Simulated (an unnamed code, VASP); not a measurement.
**Yb in VASP and in the unnamed code**

File POSCAR:

```
Yb
1.0
    0.0000000000      2.6096620394      2.6096620394
    2.6096620394      0.0000000000      2.6096620394
    2.6096620394      2.6096620394      0.0000000000
Yb
1
Direct
    0.0000000000      0.0000000000      0.0000000000
```

INCAR.step1

```
SYSTEM = Yb
PREC = Accurate
ENCUT = 520
ISMEAR = 1
SIGMA = 0.6
LREAL = .False.
LASPH = .True.
NELM = 60
NBANDS = 18
GGA = PE
ALGO = Normal
EDIFF = 1E-4
LWAVE = .True.
LCHARG = .False.
```

Contents of INCAR.step2:

```
SYSTEM = Yb
PREC = Accurate
ENCUT = 520
EDIFF = 1E-7
ISMEAR = 1
SIGMA = 0.6
LREAL = .False.
LASPH = .True.
NELM = 60
ALGO = Normal
ISIF = 2
LWAVE = .False.
LCHARG = .False.
METAGGA = R2SCAN
LMIXTAU = .True.
NBANDS = 18
ISTART = 1
```

Contents of KPOINTS:

```
Automatic mesh
0
Gamma
  10 10 10
  0 0 0
```

Input for the unnamed code:

```yaml
crystal:
  lattice:
    - [0.0, 2.6096620394, 2.6096620394]
    - [2.6096620394, 0.0, 2.6096620394]
    - [2.6096620394, 2.6096620394, 0.0]
  atoms:
    - { symbol: Yb, position: [0.0, 0.0, 0.0] }
hamiltonian:
  xc: r2scan
  pseudopotentials:
    kind: paw
    paw:
      Yb: "pseudopotentials/Yb.paw"
basis:
  ecutwfc: 500
  fft_grid_basis: typed
kpoints:
  mp_grid: { grid: [10, 10, 10], shift: [0, 0, 0] }
magnetization:
  spin_polarized: false
scf:
  occupations: { method: cold, width: 0.6 }
  lower_state_search: "off"
output:
  stress: true
  write_density: true
  write_potential: true
  elf: true
  volumetric_format: npy
```

Alike in both runs: task single point; functional r2SCAN; k mesh 10 × 10 × 10; no spin polarisation.

|  | VASP | unnamed code |
| --- | --- | --- |
| version | VASP 6.6.1 | unnamed code |
| potentials or method | VASP PAW PBE potentials, release 64 (Yb) | plane waves (500 eV) with PAW, scalar-relativistic |
| plane-wave cutoff (eV) | 520 | 500 |
| occupations | methfessel-paxton of order 1, width 0.6 eV | cold, width 0.6 eV |
| valence electrons in the cell | 24 | 24 |

```csv
,VASP,unnamed code,unnamed code less VASP
pressure (GPa),-0.4,-0.3,+0.09
```

VASP's potentials were made for PBE, not for r2SCAN.

Neither program's run includes spin-orbit coupling.

Run times:

|  | VASP | unnamed code |
| --- | --- | --- |
| wall time | not given | 6.2 s |
| run on | 1 core | 2 threads |
| processor | AMD EPYC 7R43 (Zen 3) | Arm Neoverse V2 |
| launch command | `mpirun -np 1 vasp_std > vasp.out` | `dft run input.yaml --threads 2 --pin off --max-ram 5120MiB --backend cpu --events-out ev --progress --plain --runs-dir out` |

Each time is that of a single run on a host shared with other jobs, which can slow it. A time includes anything else that the run computed. The unnamed code was a development build.
